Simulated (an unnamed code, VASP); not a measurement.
Two plane-wave programs on NaH

```
Na H
1.0
     0.00000    2.69820    2.40090
     2.69820    0.00000    2.40090
     2.69820    2.69820    0.00000
Na H
1 1
Direct
  0.00000 0.00000 0.00000
  0.25000 0.25000 0.25000
```

Change from the starting cell: epitaxial_xy strain +3.9%.

Alike in both runs: task single point; functional PBE; k mesh 8 × 8 × 8; occupations fermi-dirac, width 0.02 eV; no spin polarisation.

```csv
,VASP,unnamed code
version,VASP 6.6.1,unnamed code
potentials or method,"VASP PAW PBE potentials, release 64 (Na_pv, H)","plane waves, PAW"
plane-wave cutoff (eV),520,420
valence electrons in the cell,8,10
```

|  | VASP | unnamed code | unnamed code less VASP |
| --- | --- | --- | --- |
| gap on the k mesh at the Fermi level (eV) | 3.41 | 3.41 | +0.002 |
| pressure (GPa) | 0.1 | 0.2 | +0.02 |
| traceless stress, the component that is largest in VASP (GPa) | 0.12 | 0.12 | +0.004 |

With one functional, cell and mesh, what is left measures potentials, basis and numerics. VASP's potentials hold 8 valence electrons a cell and the unnamed code's 10, so a difference there can come from the potentials and not from the codes.
